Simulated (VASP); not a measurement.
# AgPd7 (Fm-3m) in VASP: single point with PBE

Aim: the single point of AgPd7 with PBE.

Everything below comes from runs of VASP 6.6.1. Logs are shortened: lines on timing, memory, paths and dates and some standing lists are left out, and cuts for length are marked.

## Step 1: The cell of the first run

The structure is cubic, space group Fm-3m (No. 225). Conventional cell: a = 7.894 Å, b = 7.894 Å, c = 7.894 Å, α = 90.00°, β = 90.00°, γ = 90.00°. Within 3.7 Å of Ag (site symmetry m-3m) lie 12 Pd at 2.79 Å. Within 3.7 Å of Pd (site symmetry mmm) lie 2 Ag at 2.79 Å and 10 Pd at 2.79 Å. Within 3.7 Å of Pd (site symmetry m-3m) lie 12 Pd at 2.79 Å.

The cell was generated, and may not be a known phase.

## Step 2: Single point, PBE

INCAR

```
SYSTEM = AgPd7
ALGO = Normal
EDIFF = 1E-6
ENCUT = 400
GGA = PE
GGA_COMPAT = .False.
ISIF = 2
ISMEAR = -1
LASPH = .True.
LCHARG = .False.
LREAL = .False.
LWAVE = .False.
NBANDS = 50
NELM = 120
PREC = Accurate
SIGMA = 0.0816
```

KPOINTS

```
k-points
0
Gamma
  6 6 6
  0 0 0
```

POSCAR

```
AgPd7
1.0
    0.0000000000      3.9469666398      3.9469666398
    3.9469666398      0.0000000000      3.9469666398
    3.9469666398      3.9469666398      0.0000000000
Ag Pd
1 7
Direct
    0.0000000000      0.0000000000      0.0000000000
    0.0000000000      0.0000000000      0.5000000000
    0.0000000000      0.5000000000      0.0000000000
    0.0000000000      0.5000000000      0.5000000000
    0.5000000000      0.0000000000      0.0000000000
    0.5000000000      0.0000000000      0.5000000000
    0.5000000000      0.5000000000      0.0000000000
    0.5000000000      0.5000000000      0.5000000000
```

Potentials or basis: VASP PAW PBE potentials, release 64 (Ag, Pd).

Command:

```console
cat potpaw_PBE.64/Ag/POTCAR potpaw_PBE.64/Pd/POTCAR > POTCAR
mpirun -np 1 vasp_std > vasp.out
```

OUTCAR:

```text
SYSTEM = AgPd7
   EDIFF = 1E-6
   ENCUT = 400
   GGA = PE
   ISIF = 2
   ISMEAR = -1
   LASPH = .True.
   LREAL = .False.
   NELM = 120
   PREC = Accurate

 ion  position               nearest neighbor table
   1  0.000  0.000  0.000-   2 2.79   3 2.79   5 2.79   2 2.79   4 2.79   6 2.79   3 2.79   4 2.79
                             7 2.79   5 2.79   6 2.79   7 2.79
   2  0.000  0.000  0.500-   1 2.79   4 2.79   6 2.79   1 2.79   3 2.79   5 2.79   3 2.79   4 2.79
                             8 2.79   5 2.79   6 2.79   8 2.79
   3  0.000  0.500  0.000-   1 2.79   4 2.79   7 2.79   2 2.79   4 2.79   8 2.79   1 2.79   2 2.79
                             5 2.79   5 2.79   7 2.79   8 2.79
   4  0.000  0.500  0.500-   2 2.79   3 2.79   8 2.79   1 2.79   3 2.79   7 2.79   1 2.79   2 2.79
                             6 2.79   6 2.79   7 2.79   8 2.79
   5  0.500  0.000  0.000-   1 2.79   6 2.79   7 2.79   2 2.79   6 2.79   8 2.79   3 2.79   7 2.79
                             8 2.79   1 2.79   2 2.79   3 2.79
   6  0.500  0.000  0.500-   2 2.79   5 2.79   8 2.79   1 2.79   5 2.79   7 2.79   4 2.79   7 2.79
                             8 2.79   1 2.79   2 2.79   4 2.79
   7  0.500  0.500  0.000-   3 2.79   5 2.79   8 2.79   4 2.79   6 2.79   8 2.79   1 2.79   5 2.79
                             6 2.79   1 2.79   3 2.79   4 2.79
   8  0.500  0.500  0.500-   4 2.79   6 2.79   7 2.79   3 2.79   5 2.79   7 2.79   2 2.79   5 2.79
                             6 2.79   2 2.79   3 2.79   4 2.79

  LATTYP: Found a face centered cubic cell.
 ALAT       =     7.8939332796

  Lattice vectors:

 A1 = (   0.0000000000,   3.9469666398,   3.9469666398)
 A2 = (   3.9469666398,   0.0000000000,   3.9469666398)
 A3 = (   3.9469666398,   3.9469666398,   0.0000000000)

Analysis of symmetry for initial positions (statically):
=====================================================================
 Subroutine PRICEL returns:
 Original cell was already a primitive cell.

 Routine SETGRP: Setting up the symmetry group for a
 face centered cubic supercell.

 Subroutine GETGRP returns: Found 48 space group operations
 (whereof 48 operations were pure point group operations)
 out of a pool of 48 trial point group operations.

The static configuration has the point symmetry O_h .

Analysis of symmetry for dynamics (positions and initial velocities):
=====================================================================
 Subroutine PRICEL returns:
 Original cell was already a primitive cell.

 Routine SETGRP: Setting up the symmetry group for a
 face centered cubic supercell.

 Subroutine GETGRP returns: Found 48 space group operations
 (whereof 48 operations were pure point group operations)
[... 113 lines left out ...]
   POTIM  = 0.5000    time-step for ionic-motion
   TEBEG  =    0.0;   TEEND  =   0.0 temperature during run
   PSTRESS=    0.0 pullay stress
   NELECT =      81.0000    total number of electrons
   NUPDOWN=      -1.0000    fix difference up-down
   EMIN   =  10.00;   EMAX   =-10.00  energy-range for DOS
   EFERMI =   0.00;   METHOD = LEGACY
   ISMEAR =    -1;   SIGMA  =   0.08  broadening in eV -4-tet -1-fermi 0-gaus
   EFERMI_NEDOS =   21; number of points for ismear=-14 and -15
   IALGO  =     38    algorithm
   IMIX   =      4    mixing-type and parameters
     AMIX     =   0.40;   BMIX     =  1.00
     AMIX_MAG =   1.60;   BMIX_MAG =  1.00
  volume/ion in A,a.u.               =      15.37       103.74
  Fermi-wavevector in a.u.,A,eV,Ry     =   1.424393  2.691712 27.604783  2.028894
  Thomas-Fermi vector in A             =   2.544888
   LORBIT       =      0    0 simple, 1 ext, 2 COOP (PROOUT), +10 PAW based schemes
   GGA     = PE    functional components
   LHFCALC =     F    Hartree Fock is set to
   AEXX    =    0.0000 exact exchange contribution
   IVDW    =     0    specifies the selected vdW correction
   LEPSILON=     F    determine dielectric tensor
   LRPA    =     F    only Hartree local field effects (RPA)
 non-spin polarized calculation
  energy-cutoff  :      400.00
  volume of cell :      122.98
 maximum number of plane-waves:      2252
   NGX = 19   NGY = 19   NGZ = 19

 number of electron      80.9999945 magnetization

 Free energy of the ion-electron system (eV)
  ---------------------------------------------------
  ext. energy  EPLUGINS =         0.00000000
  ---------------------------------------------------
  free energy    TOTEN  =       -39.52200797 eV

  energy without entropy =      -39.25180840  energy(sigma->0) =      -39.38690818

 E-fermi :   9.0652     XC(G=0): -12.9115

 val. band max:        9.0633980805   @ k =  -0.3333   0.5000   0.1667
 cond. band min:       9.0703151670   @ k =   0.5000   0.3333   0.1667
 fundamental gap:      0.0069170865
 Fermi energy:         9.0651826738

 k-point     1 :       0.0000    0.0000    0.0000
  band No.  band energies     occupation
      1       2.1597      2.00000
      2       3.7425      2.00000
      3       3.7425      2.00000
      4       3.7560      2.00000
      5       3.7560      2.00000
      6       3.7560      2.00000
[... 837 lines left out ...]
     49      18.1490      0.00000
     50      18.1768      0.00000

------------------------ aborting loop because EDIFF is reached ----------------------------------------

  FORCE on cell =-STRESS in cart. coord.  units (eV):
  Direction    XX          YY          ZZ          XY          YZ          ZX
  --------------------------------------------------------------------------------------
  -------------------------------------------------------------------------------------
  Total        1.2211579      1.2211579      1.2211579      0.0000000      0.0000000      0.0000000
  in kB       15.9097024     15.9097024     15.9097024      0.0000000      0.0000000      0.0000000
  external PRESSURE =      15.9097024 kB  Pullay stress =       0.0000000 kB

 VOLUME and BASIS-vectors are now :
 -----------------------------------------------------------------------------
  energy-cutoff  :      400.00
  volume of cell :      122.98
      direct lattice vectors                 reciprocal lattice vectors
     0.000000000  3.946966640  3.946966640    -0.126679561  0.126679561  0.126679561
     3.946966640  0.000000000  3.946966640     0.126679561 -0.126679561  0.126679561
     3.946966640  3.946966640  0.000000000     0.126679561  0.126679561 -0.126679561

 POSITION                                       TOTAL-FORCE (eV/Angst)
 -----------------------------------------------------------------------------------
      0.00000      0.00000      0.00000        -0.000000      0.000000     -0.000000
      1.97348      1.97348      0.00000        -0.000000     -0.000000     -0.000000
      1.97348      0.00000      1.97348        -0.000000     -0.000000     -0.000000
      3.94697      1.97348      1.97348         0.000000      0.000000     -0.000000
      0.00000      1.97348      1.97348        -0.000000      0.000000     -0.000000
      1.97348      3.94697      1.97348        -0.000000     -0.000000     -0.000000
      1.97348      1.97348      3.94697        -0.000000      0.000000      0.000000
      3.94697      3.94697      3.94697         0.000000      0.000000     -0.000000
 -----------------------------------------------------------------------------------
    total drift:                                0.000000      0.000000      0.000000

  FREE ENERGIE OF THE ION-ELECTRON SYSTEM (eV)
  ---------------------------------------------------
  free  energy   TOTEN  =       -39.5220079659 eV

  energy  without entropy=      -39.2518083992  energy(sigma->0) =      -39.38690818
```

OSZICAR:

```text
N       E                     dE             d eps       ncg     rms          rms(c)
DAV:   1     0.485335903752E+03    0.48534E+03   -0.34774E+04  1616   0.128E+03
DAV:   2    -0.259417362145E+02   -0.51128E+03   -0.48296E+03  1730   0.323E+02
DAV:   3    -0.415151244129E+02   -0.15573E+02   -0.14946E+02  1734   0.594E+01
DAV:   4    -0.416689687273E+02   -0.15384E+00   -0.15358E+00  1670   0.586E+00
DAV:   5    -0.416712290280E+02   -0.22603E-02   -0.22598E-02  1726   0.743E-01    0.193E+01
DAV:   6    -0.396366119911E+02    0.20346E+01   -0.70419E+00  1634   0.195E+01    0.108E+01
DAV:   7    -0.395870502925E+02    0.49562E-01   -0.60800E-01  1652   0.765E+00    0.528E+00
DAV:   8    -0.396776860722E+02   -0.90636E-01   -0.10283E+00  1670   0.818E+00    0.462E+00
DAV:   9    -0.395258535787E+02    0.15183E+00   -0.33730E-01  1684   0.589E+00    0.146E+00
DAV:  10    -0.395219727229E+02    0.38809E-02   -0.23247E-02  1646   0.130E+00    0.110E-01
DAV:  11    -0.395220208209E+02   -0.48098E-04   -0.11455E-03  1682   0.218E-01    0.972E-02
DAV:  12    -0.395220119449E+02    0.88760E-05   -0.21537E-04  1686   0.149E-01    0.261E-02
DAV:  13    -0.395220105311E+02    0.14138E-05   -0.25657E-05  1672   0.461E-02    0.103E-02
DAV:  14    -0.395220080808E+02    0.24503E-05   -0.25665E-06  1092   0.179E-02    0.187E-03
DAV:  15    -0.395220079659E+02    0.11498E-06   -0.27777E-07   844   0.343E-03
   1 F= -.39522008E+02 E0= -.39386908E+02  d E =-.270200E+00
```

stdout:

```text
POSCAR found type information on POSCAR AgPd
 POSCAR found :  2 types and       8 ions
 scaLAPACK will be used
 LDA part: xc-table for (Slater+PW92), standard interpolation
 POSCAR, INCAR and KPOINTS ok, starting setup
 FFT: planning ... GRIDC
 FFT: planning ... GRID_SOFT
 FFT: planning ... GRID
 WAVECAR not read
 entering main loop
```

It took 83 s on 1 thread of Intel Xeon (Emerald Rapids), shared host; peak memory 0.22 GiB.

What came out:

```
Free energy            : -39.5220 eV
Pressure               : 1.6 GPa
Band gap on the k mesh : zero (an odd number of electrons rules out a gap without spin polarisation)
```

Levels at points of the mesh, in eV from the Fermi level:
```csv
k point,band 36,band 37,band 38,band 39,band 40,band 41,band 42,band 43,band 44,band 45
"(0.00, 0.00, 0.00)",0.16,0.16,0.16,0.31,0.31,0.31,0.99,0.99,0.99,1.11
"(0.50, 0.00, 0.00)",-0.96,-0.48,-0.48,0.09,0.09,0.10,0.11,3.18,3.49,3.49
"(0.50, 0.50, 0.00)",-1.18,-1.15,-1.11,-0.83,-0.58,-0.17,0.31,1.95,1.97,2.23
```
